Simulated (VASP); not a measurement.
A run of VASP 6.6.1 is set up as follows.

INCAR

```
  PREC = Accurate
  ENCUT = 500
  EDIFF = 1E-6
  ISMEAR = -1
  SIGMA = 0.08
  LREAL = False
  LASPH = True
  NELM = 120
  ALGO = Normal
  ISIF = 2
  LWAVE = False
  LCHARG = False
  NBANDS = 12
  GGA_COMPAT = False
```

The input KPOINTS:

```
Automatic mesh
0
Gamma
  17 17 17
```

POSCAR

```
Ta
1.0
    0.0000000000      2.0140091280      2.0140091280
    2.0140091280      0.0000000000      2.0140091280
    2.0140091280      2.0140091280      0.0000000000
Ta
1
Direct
    0.0000000000      0.0000000000      0.0000000000
```

Potentials or basis: VASP PAW LDA potentials, release 64 (Ta_pv).

Command:

```sh
$ cat potpaw_LDA.64/Ta_pv/POTCAR > POTCAR
$ mpirun -np 1 vasp_std > vasp.out
```

Predict the pressure.

21.6 GPa.

Predict the band gap on the k mesh.

zero (an odd number of electrons rules out a gap without spin polarisation).

Caveat: the cell stands under pressure; spin-orbit coupling is left out, which moves the levels of the heavy elements.

The LDA single point behind this needed 15 s on one MPI rank of Intel Xeon (Emerald Rapids). The host was shared, so the time is rough.
